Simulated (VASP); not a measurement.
# MgCdF4 (P6/mmm) in VASP: notebook

MgCdF4 is run at these levels: PBE; tasks: single point, relaxation of cell and atoms.

Everything below comes from runs of VASP 6.6.1. Logs are shortened: lines on timing, memory, paths and dates and some standing lists are left out, and cuts for length are marked.

## 1. The cell of the first run

It takes space group P6/mmm (No. 191, hexagonal). The conventional cell has a = 3.800 Å, b = 3.800 Å, c = 5.583 Å, α = 90.00°, β = 90.00°, γ = 120.00°. Within 3.4 Å of Mg (site symmetry 6/mmm) lie 12 F at 2.57 Å and 2 Cd at 2.79 Å. Cd (site symmetry 6/mmm) has 12 F at 2.63 Å and 2 Mg at 2.79 Å within 3.5 Å. Within 2.9 Å of F (site symmetry 3m) lie 5 F at 2.19 to 2.90 Å and 3 Mg at 2.57 Å and 3 Cd at 2.63 Å.

The cell was generated, and may not be a known phase.

## 2. Single point, PBE

The input, INCAR:

```
ALGO = Fast
EDIFF = 1E-6
ENCUT = 520
GGA = PE
ISIF = 2
ISMEAR = 0
LASPH = True
LCHARG = True
LELF = True
LREAL = False
LVHAR = True
LWAVE = False
NBANDS = 30
NELM = 80
PREC = Accurate
SIGMA = 0.1
```

The input, KPOINTS:

```
k-points
0
Gamma
  6 6 4
```

The input, POSCAR:

```
MgCdF4
1.0
    3.8001343463     -0.0000000032      0.0000000000
   -1.9000671704      3.2910128833      0.0000000000
    0.0000000000      0.0000000000      5.5826413418
Mg Cd F
1 1 4
Direct
    0.0000000000      0.0000000000      0.5000000000
    0.0000000000      0.0000000000      0.0000000000
    0.3333333333      0.6666666667      0.7405884209
    0.3333333333      0.6666666667      0.2594115791
    0.6666666667      0.3333333333      0.7405884209
    0.6666666667      0.3333333333      0.2594115791
```

Potentials or basis: VASP PAW PBE potentials, release 64 (Mg, Cd, F).

Started as:

```
cat potpaw_PBE.64/Mg/POTCAR potpaw_PBE.64/Cd/POTCAR potpaw_PBE.64/F/POTCAR > POTCAR
mpirun -np 1 vasp_std > vasp.out
```

OUTCAR:

```text
EDIFF = 1E-6
   ENCUT = 520
   GGA = PE
   ISIF = 2
   ISMEAR = 0
   LASPH = True
   LREAL = False
   NELM = 80
   PREC = Accurate

 ion  position               nearest neighbor table
   1  0.000  0.000  0.500-   3 2.57   4 2.57   5 2.57   6 2.57   5 2.57   6 2.57   3 2.57   4 2.57
                             5 2.57   6 2.57   3 2.57   4 2.57   2 2.79   2 2.79
   2  0.000  0.000  0.000-   3 2.63   4 2.63   5 2.63   6 2.63   5 2.63   6 2.63   3 2.63   4 2.63
                             5 2.63   6 2.63   3 2.63   4 2.63   1 2.79   1 2.79
   3  0.333  0.667  0.741-   1 2.57   1 2.57   1 2.57   2 2.63   2 2.63   2 2.63
   4  0.333  0.667  0.259-   1 2.57   1 2.57   1 2.57   2 2.63   2 2.63   2 2.63
   5  0.667  0.333  0.741-   1 2.57   1 2.57   1 2.57   2 2.63   2 2.63   2 2.63
   6  0.667  0.333  0.259-   1 2.57   1 2.57   1 2.57   2 2.63   2 2.63   2 2.63

  LATTYP: Found a hexagonal cell.
 ALAT       =     3.8001343463
 C/A-ratio  =     1.4690642049

  Lattice vectors:

 A1 = (   3.8001343463,  -0.0000000032,   0.0000000000)
 A2 = (  -1.9000671704,   3.2910128833,   0.0000000000)
 A3 = (   0.0000000000,   0.0000000000,   5.5826413418)

Analysis of symmetry for initial positions (statically):
=====================================================================
 Subroutine PRICEL returns:
 Original cell was already a primitive cell.

 Routine SETGRP: Setting up the symmetry group for a
 hexagonal supercell.

 Subroutine GETGRP returns: Found 24 space group operations
 (whereof 24 operations were pure point group operations)
 out of a pool of 24 trial point group operations.

The static configuration has the point symmetry D_6h.

Analysis of symmetry for dynamics (positions and initial velocities):
=====================================================================
 Subroutine PRICEL returns:
 Original cell was already a primitive cell.

 Routine SETGRP: Setting up the symmetry group for a
 hexagonal supercell.

 Subroutine GETGRP returns: Found 24 space group operations
 (whereof 24 operations were pure point group operations)
 out of a pool of 24 trial point group operations.

The dynamic configuration has the point symmetry D_6h.

 Subroutine INISYM returns: Found 24 space group operations
 (whereof 24 operations are pure point group operations),
 and found     1 'primitive' translations

----------------------------------------------------------------------------------------

                                     Primitive cell
[... 98 lines left out ...]
   NSW    =      0    number of steps for IOM
   IBRION =     -1    ionic relax: 0-MD 1-quasi-New 2-CG
   NFREE  =      0    steps in history (QN), initial steepest desc. (CG)
   ISIF   =      2    stress and relaxation
   ISYM   =      2    0-nonsym 1-usesym 2-fastsym
   POTIM  = 0.5000    time-step for ionic-motion
   TEBEG  =    0.0;   TEEND  =   0.0 temperature during run
   PSTRESS=    0.0 pullay stress
   NELECT =      42.0000    total number of electrons
   NUPDOWN=      -1.0000    fix difference up-down
   EMIN   =  10.00;   EMAX   =-10.00  energy-range for DOS
   EFERMI =   0.00;   METHOD = LEGACY
   ISMEAR =     0;   SIGMA  =   0.10  broadening in eV -4-tet -1-fermi 0-gaus
   EFERMI_NEDOS =   21; number of points for ismear=-14 and -15
   IALGO  =     68    algorithm
   IMIX   =      4    mixing-type and parameters
     AMIX     =   0.40;   BMIX     =  1.00
     AMIX_MAG =   1.60;   BMIX_MAG =  1.00
  volume/ion in A,a.u.               =      11.64        78.53
  Fermi-wavevector in a.u.,A,eV,Ry     =   1.381980  2.611564 25.985351  1.909869
  Thomas-Fermi vector in A             =   2.506714
   LORBIT       =      0    0 simple, 1 ext, 2 COOP (PROOUT), +10 PAW based schemes
   GGA     = PE    functional components
   LHFCALC =     F    Hartree Fock is set to
   AEXX    =    0.0000 exact exchange contribution
   IVDW    =     0    specifies the selected vdW correction
   LEPSILON=     F    determine dielectric tensor
   LRPA    =     F    only Hartree local field effects (RPA)
 non-spin polarized calculation
 RMM-DIIS sequential band-by-band and
 Gauss-broadening in eV      SIGMA  =   0.10
  energy-cutoff  :      520.00
  volume of cell :       69.82
 maximum number of plane-waves:      1926
   NGX = 15   NGY = 15   NGZ = 21

 number of electron      41.9999981 magnetization

 Free energy of the ion-electron system (eV)
  ---------------------------------------------------
  ext. energy  EPLUGINS =         0.00000000
  ---------------------------------------------------
  free energy    TOTEN  =       -20.17279696 eV

  energy without entropy =      -20.17113908  energy(sigma->0) =      -20.17196802

 E-fermi :   1.2258     XC(G=0): -10.5840

 val. band max:        1.1894309269   @ k =   0.0000   0.0000   0.0000
 cond. band min:       1.8906183216   @ k =   0.0000   0.0000   0.2500
 fundamental gap:      0.7011873946
 Fermi energy:         1.2257595198

 k-point     1 :       0.0000    0.0000    0.0000
  band No.  band energies     occupation
      1     -20.9333      2.00000
      2     -20.5584      2.00000
      3     -18.8556      2.00000
      4     -18.6557      2.00000
      5      -6.5771      2.00000
      6      -6.1766      2.00000
[... 682 lines left out ...]
     29      12.4936      0.00000
     30      17.9315      0.00000

------------------------ aborting loop because EDIFF is reached ----------------------------------------

  FORCE on cell =-STRESS in cart. coord.  units (eV):
  Direction    XX          YY          ZZ          XY          YZ          ZX
  --------------------------------------------------------------------------------------
  -------------------------------------------------------------------------------------
  Total       -0.0232415     -0.0232415     -0.0323478      0.0000000     -0.0000000      0.0000000
  in kB       -0.5333439     -0.5333439     -0.7423140      0.0000000     -0.0000000      0.0000000
  external PRESSURE =      -0.6030006 kB  Pullay stress =       0.0000000 kB

 VOLUME and BASIS-vectors are now :
 -----------------------------------------------------------------------------
  energy-cutoff  :      520.00
  volume of cell :       69.82
      direct lattice vectors                 reciprocal lattice vectors
     3.800134346 -0.000000003  0.000000000     0.263148591  0.151928910  0.000000000
    -1.900067170  3.291012883  0.000000000     0.000000000  0.303857820  0.000000000
     0.000000000  0.000000000  5.582641342     0.000000000  0.000000000  0.179126678

 POSITION                                       TOTAL-FORCE (eV/Angst)
 -----------------------------------------------------------------------------------
      0.00000      0.00000      2.79132        -0.000000     -0.000000      0.000000
      0.00000      0.00000      0.00000        -0.000000     -0.000000      0.000000
      0.00000      2.19401      4.13444         0.000000     -0.000000     -0.026543
      0.00000      2.19401      1.44820         0.000000      0.000000      0.026543
      1.90007      1.09700      4.13444        -0.000000     -0.000000     -0.026543
      1.90007      1.09700      1.44820        -0.000000     -0.000000      0.026543
 -----------------------------------------------------------------------------------
    total drift:                               -0.000000     -0.000000      0.000000

  FREE ENERGIE OF THE ION-ELECTRON SYSTEM (eV)
  ---------------------------------------------------
  free  energy   TOTEN  =       -20.1727969597 eV

  energy  without entropy=      -20.1711390792  energy(sigma->0) =      -20.17196802
```

Run time: 34 s. Hardware: 1 thread of Oxide Virtual Turin-like, shared host; peak memory 0.16 GiB.

Results:

```yaml
Free_energy: -20.1728 eV
Pressure: -0.1 GPa
Largest_force: 0.027 eV/Å
Band_gap_on_the_k_mesh: 0.05 eV (least direct gap 0.88 eV)
```

Forces on the atoms (eV/Å):
```
Mg   0.000  0.000  0.000
Cd   0.000  0.000  0.000
F    0.000  0.000 -0.027
F    0.000  0.000  0.027
F    0.000  0.000 -0.027
F    0.000  0.000  0.027
```

Caveat: the smearing spreads over this small gap; semilocal functionals underestimate gaps, and a narrow one can read as zero.

## 3. Single point, PBE

This run uses another cell than the first one, of 12.73 Å³/atom.

The input, INCAR:

```
SYSTEM = MgCdF4
ALGO     = Fast           ! electronic algorithm
EDIFF    = 1E-7           ! SCF threshold, eV
ENCUT    = 520            ! plane-wave cutoff, eV
GGA      = PE             ! functional
ISIF     = 2              ! what is computed and relaxed
ISMEAR   = 0              ! smearing method
LASPH    = .TRUE.         ! aspherical terms in the spheres
LCHARG   = .FALSE.        ! write CHGCAR
LREAL    = .FALSE.        ! projectors in reciprocal space
LWAVE    = .FALSE.        ! write WAVECAR
NBANDS   = 30             ! bands
NELM     = 100            ! most SCF steps
PREC     = Accurate       ! precision mode
SIGMA    = 0.1            ! smearing width, eV
```

The input, KPOINTS:

```
k-points
0
G
  6 6 4
  0 0 0
```

The input, POSCAR:

```
MgCdF4
1.0
    3.4551805700      0.0000000000      0.0000000000
   -1.7275902800      2.9922741500      0.0000000000
    0.0000000000      0.0000000000      7.3864607300
Mg Cd F
1 1 4
Direct
    0.0000000000      0.0000000000      0.5000000000
    0.0000000000      0.0000000000      0.0000000000
    0.3333333300      0.6666666700      0.7407687300
    0.3333333300      0.6666666700      0.2592312700
    0.6666666700      0.3333333300      0.7407687300
    0.6666666700      0.3333333300      0.2592312700
```

Potentials or basis: VASP PAW PBE potentials, release 64 (Mg, Cd, F).

Started as:

```
cat potpaw_PBE.64/Mg/POTCAR potpaw_PBE.64/Cd/POTCAR potpaw_PBE.64/F/POTCAR > POTCAR
mpirun -np 1 vasp_std > vasp.out
```

OUTCAR:

```text
SYSTEM = MgCdF4
   EDIFF = 1E-7
   ENCUT = 520
   GGA = PE
   ISIF = 2
   ISMEAR = 0
   LASPH = .TRUE.
   LREAL = .FALSE.
   NELM = 100
   PREC = Accurate

 ion  position               nearest neighbor table
   1  0.000  0.000  0.500-   3 2.67   4 2.67   5 2.67   6 2.67   3 2.67   4 2.67   5 2.67   6 2.67
                             5 2.67   6 2.67   3 2.67   4 2.67   2 3.69   2 3.69
   2  0.000  0.000  0.000-   3 2.77   4 2.77   5 2.77   6 2.77   3 2.77   4 2.77   5 2.77   6 2.77
                             5 2.77   6 2.77   3 2.77   4 2.77   1 3.69   1 3.69
   3  0.333  0.667  0.741-   1 2.67   1 2.67   1 2.67   2 2.77   2 2.77   2 2.77
   4  0.333  0.667  0.259-   1 2.67   1 2.67   1 2.67   2 2.77   2 2.77   2 2.77
   5  0.667  0.333  0.741-   1 2.67   1 2.67   1 2.67   2 2.77   2 2.77   2 2.77
   6  0.667  0.333  0.259-   1 2.67   1 2.67   1 2.67   2 2.77   2 2.77   2 2.77

  LATTYP: Found a hexagonal cell.
 ALAT       =     3.4551805700
 C/A-ratio  =     2.1377929692

  Lattice vectors:

 A1 = (   3.4551805700,   0.0000000000,   0.0000000000)
 A2 = (  -1.7275902800,   2.9922741500,   0.0000000000)
[... 185 lines left out ...]
 cond. band min:       2.2041563752   @ k =   0.1667   0.1667   0.2500
 fundamental gap:      0.1448443406
 Fermi energy:         2.1154652310

 k-point     1 :       0.0000    0.0000    0.0000
  band No.  band energies     occupation
      1     -21.4714      2.00000
      2     -21.4073      2.00000
      3     -18.1377      2.00000
      4     -18.1219      2.00000
      5      -6.5504      2.00000
      6      -6.5301      2.00000
[... 682 lines left out ...]
     29      10.5531      0.00000
     30      16.8582      0.00000

------------------------ aborting loop because EDIFF is reached ----------------------------------------

  FORCE on cell =-STRESS in cart. coord.  units (eV):
  Direction    XX          YY          ZZ          XY          YZ          ZX
  --------------------------------------------------------------------------------------
  -------------------------------------------------------------------------------------
  Total       15.8977375     15.8977375    -18.0646134      0.0000000     -0.0000000      0.0000000
  in kB      333.5319031    333.5319035   -378.9926012      0.0000006     -0.0000000      0.0000000
  external PRESSURE =      96.0237352 kB  Pullay stress =       0.0000000 kB

 VOLUME and BASIS-vectors are now :
 -----------------------------------------------------------------------------
  energy-cutoff  :      520.00
  volume of cell :       76.37
      direct lattice vectors                 reciprocal lattice vectors
     3.455180570  0.000000000  0.000000000     0.289420474  0.167096988  0.000000000
    -1.727590280  2.992274150  0.000000000     0.000000000  0.334193978  0.000000000
     0.000000000  0.000000000  7.386460730     0.000000000  0.000000000  0.135382836

 POSITION                                       TOTAL-FORCE (eV/Angst)
 -----------------------------------------------------------------------------------
      0.00000      0.00000      3.69323         0.000000      0.000000     -0.000000
      0.00000      0.00000      0.00000         0.000000      0.000000     -0.000000
     -0.00000      1.99485      5.47166         0.000000      0.000000     -0.820204
     -0.00000      1.99485      1.91480         0.000000     -0.000000      0.820204
      1.72759      0.99742      5.47166        -0.000000      0.000000     -0.820204
      1.72759      0.99742      1.91480        -0.000000      0.000000      0.820204
 -----------------------------------------------------------------------------------
    total drift:                                0.000000      0.000000      0.000000

  FREE ENERGIE OF THE ION-ELECTRON SYSTEM (eV)
  ---------------------------------------------------
  free  energy   TOTEN  =       -15.3668368438 eV

  energy  without entropy=      -15.3373242905  energy(sigma->0) =      -15.35208057
```

OSZICAR:

```text
N       E                     dE             d eps       ncg     rms          rms(c)
DAV:   1     0.321634118568E+03    0.32163E+03   -0.23723E+04  1284   0.137E+03
DAV:   2    -0.176198651319E+01   -0.32340E+03   -0.30302E+03  1482   0.342E+02
DAV:   3    -0.221342249549E+02   -0.20372E+02   -0.20248E+02  1446   0.912E+01
DAV:   4    -0.222634006703E+02   -0.12918E+00   -0.12917E+00  1356   0.786E+00
DAV:   5    -0.222640621853E+02   -0.66152E-03   -0.66150E-03  1422   0.534E-01    0.138E+01
RMM:   6    -0.158110269756E+02    0.64530E+01   -0.16279E+01  1280   0.218E+01    0.688E+00
RMM:   7    -0.155145877008E+02    0.29644E+00   -0.94600E-01  1313   0.578E+00    0.305E+00
RMM:   8    -0.153687957649E+02    0.14579E+00   -0.36707E-01  1302   0.445E+00    0.533E-01
RMM:   9    -0.153672578269E+02    0.15379E-02   -0.30537E-02  1354   0.125E+00    0.293E-01
RMM:  10    -0.153674426221E+02   -0.18480E-03   -0.88261E-03  1397   0.487E-01    0.200E-01
RMM:  11    -0.153670426672E+02    0.39995E-03   -0.15438E-03  1335   0.196E-01    0.622E-02
RMM:  12    -0.153668445672E+02    0.19810E-03   -0.50830E-04  1343   0.155E-01    0.316E-02
RMM:  13    -0.153668360200E+02    0.85472E-05   -0.67806E-05  1418   0.451E-02    0.409E-03
RMM:  14    -0.153668365792E+02   -0.55917E-06   -0.95754E-06  1405   0.118E-02    0.121E-03
RMM:  15    -0.153668367789E+02   -0.19973E-06   -0.21072E-06  1167   0.451E-03    0.651E-04
RMM:  16    -0.153668368438E+02   -0.64892E-07   -0.29613E-07   867   0.155E-03
   1 F= -.15366837E+02 E0= -.15352081E+02  d E =-.295126E-01
```

Wall time 51 s (1 thread of Oxide Virtual Turin-like, shared host); peak memory 0.19 GiB.

Results:

- Free energy: -15.3668 eV
- Pressure: 9.6 GPa
- Largest force: 0.820 eV/Å
- Band gap on the k mesh: zero (bands 21 and 22 overlap by 1.44 eV)

Forces in eV/Å, atoms in the order of the input:
```
Mg   0.000  0.000  0.000
Cd   0.000  0.000  0.000
F    0.000  0.000 -0.820
F    0.000  0.000  0.820
F    0.000  0.000 -0.820
F    0.000  0.000  0.820
```

Levels at points of the mesh, in eV from the Fermi level:
```
           k point  band 17  band 18  band 19  band 20  band 21  band 22  band 23  band 24  band 25  band 26
(0.00, 0.00, 0.00)    -2.44    -2.23    -1.40    -1.40    -1.25    -1.25     1.89     4.91     9.85    10.51
(0.50, 0.00, 0.00)    -3.24    -1.64    -1.46    -0.23    -0.23     1.55     2.41     3.31     4.84     7.32
(0.00, 0.00, 0.50)    -2.31    -1.37    -1.37    -1.28    -1.28    -1.08     0.30     6.79     7.57    11.99
(0.50, 0.00, 0.50)    -3.36    -1.55    -1.50    -0.24    -0.22     1.58     3.11     3.32     4.10     7.81
```

Caveat: the stress differs along the axes, from -38 to 33 GPa.

## 4. Single point, PBE

The input, INCAR:

```
ALGO = Fast
EDIFF = 1E-6
ENCUT = 520
GGA = PE
ISIF = 2
ISMEAR = 0
LASPH = True
LCHARG = False
LREAL = False
LWAVE = False
NBANDS = 30
NELM = 80
PREC = Accurate
SIGMA = 0.1
```

The input, KPOINTS:

```
k-points
0
Gamma
  12 12 8
```

The input, POSCAR:

```
MgCdF4
1.0
    3.8018926633      0.0000000000      0.0000000000
   -1.9009463316      3.2925356289      0.0000000000
    0.0000000000      0.0000000000      5.5854648239
Mg Cd F
1 1 4
Direct
    0.0000000000      0.0000000000      0.5000000000
    0.0000000000      0.0000000000      0.0000000000
    0.3333333333      0.6666666667      0.7406629962
    0.3333333333      0.6666666667      0.2593370038
    0.6666666667      0.3333333333      0.7406629962
    0.6666666667      0.3333333333      0.2593370038
```

Started as:

```
cat potpaw_PBE.64/Mg/POTCAR potpaw_PBE.64/Cd/POTCAR potpaw_PBE.64/F/POTCAR > POTCAR
mpirun -np 1 vasp_std > vasp.out
```

Wall time 2.8 min (1 thread of Oxide Virtual Turin-like, shared host); peak memory 0.28 GiB.

Results (log left out):

```yaml
Free_energy: -20.1726 eV
Pressure: -0.2 GPa
Largest_force: 0.025 eV/Å
Band_gap_on_the_k_mesh: 0.04 eV (least direct gap 0.87 eV)
```

Forces on the atoms (eV/Å):
```
Mg   0.000  0.000  0.000
Cd   0.000  0.000  0.000
F    0.000  0.000 -0.025
F    0.000  0.000  0.025
F    0.000  0.000 -0.025
F    0.000  0.000  0.025
```

Levels at points of the mesh, in eV from the valence-band top:
```tsv
k point	band 18	band 19	band 20	band 21	band 22	band 23	band 24	band 25
(0.00, 0.00, 0.00)	-1.46	-0.88	-0.83	-0.83	0.04	4.80	7.12	11.01
(0.50, 0.00, 0.00)	-1.33	-1.13	-0.36	-0.29	3.06	6.33	6.51	6.77
(0.00, 0.00, 0.50)	-1.27	-1.27	-1.02	-1.02	1.64	2.63	10.16	10.95
(0.50, 0.00, 0.50)	-1.33	-1.25	-0.39	-0.26	3.22	4.72	7.83	9.12
```

Caveat: the smearing spreads over this small gap; semilocal functionals underestimate gaps, and a narrow one can read as zero.

[end of part 1 of 2]

The gap in the log of VASP goes by the Fermi energy; the results here count the filled bands.